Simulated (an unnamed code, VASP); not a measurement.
# One calculation of Cu, two programs

Contents of INCAR:

```
SYSTEM = Cu
PREC = Accurate
ENCUT = 520
EDIFF = 1E-6
ISMEAR = -1
SIGMA = 0.08
LREAL = .FALSE.
LASPH = .TRUE.
NELM = 60
ALGO = Normal
ISIF = 2
LWAVE = .FALSE.
LCHARG = .FALSE.
LDIPOL = .TRUE.
IDIPOL = 3
DIPOL = 0.5 0.5 0.500
GGA = PE
NBANDS = 36
```

The input KPOINTS:

```
regular mesh
0
G
  15 15 1
  0 0 0
```

POSCAR

```
Cu
1.0
    2.5589948731      0.0000000000      0.0000000000
   -1.2794974366      2.2161545683      0.0000000000
    0.0000000000      0.0000000000     24.4423000000
Cu
5
Direct
    0.0000000000      0.0000000000      0.3273015904
    0.3333333340      0.6666666660      0.4136507953
    0.0000000000      0.0000000000      0.4999999997
    0.3333333340      0.6666666660      0.5863492047
    0.0000000000      0.0000000000      0.6726984096
```

Input for the unnamed code:

```yaml
crystal:
  lattice:
    - [2.5589948731, 0.0, 0.0]
    - [-1.2794974366, 2.2161545683, 0.0]
    - [0.0, 0.0, 24.4423]
  atoms:
    - { symbol: Cu, position: [0.0, 0.0, 0.3273015904] }
    - { symbol: Cu, position: [0.333333334, 0.666666666, 0.4136507953] }
    - { symbol: Cu, position: [0.0, 0.0, 0.4999999997] }
    - { symbol: Cu, position: [0.333333334, 0.666666666, 0.5863492047] }
    - { symbol: Cu, position: [0.0, 0.0, 0.6726984096] }
kpoints:
  mp_grid: { grid: [15, 15, 1] }
scf:
  occupations: { method: fermi_dirac, width: 0.08 }
hamiltonian:
  xc: pbe
  pseudopotentials: { kind: all_electron, lapw: { basis_error: 0.001 } }
output:
  forces: true
  stress: true
  eigenvalues: true
  populations: true
  dos: { projected: true, de: 0.2, e_range: [-14, 8] }
efield:
  axis: 3
  amplitude: 0
  dipole_correction: true
```

Alike in both runs: task single point; functional PBE; k mesh 15 × 15 × 1; occupations fermi-dirac, width 0.08 eV; no spin polarisation.

|  | VASP | unnamed code |
| --- | --- | --- |
| version | VASP 6.6.1 | unnamed code |
| potentials or method | VASP PAW PBE potentials, release 64 (Cu), cutoff 520 eV | all-electron LAPW, scalar-relativistic |

```tsv
	VASP	unnamed code	unnamed code less VASP
rms of the force components (eV/Å)	0.032	0.037	+0.0055
```

Atom by atom the forces differ by 0.008 eV/Å (rms over components). The unnamed code ran all-electron here, and VASP with PAW potentials.

Cost of the runs:

|  | unnamed code | VASP |
| --- | --- | --- |
| wall time | 27 s | not given |
| run on | 2 threads | 1 core |
| processor | AMD EPYC 9R45 (Zen 5) | Intel Xeon 6975P-C (Granite Rapids) |
| launch command | `dft run input.yaml --threads 2 --pin off --max-ram 4096MiB --backend cpu --events-out ev --progress --plain --runs-dir out` | `mpirun -np 1 vasp_std > vasp.out` |

Each run was timed once on a host shared with other jobs, which can slow it. A time includes anything else that the run computed. The unnamed code was a development build. These times show the scale of the cost.
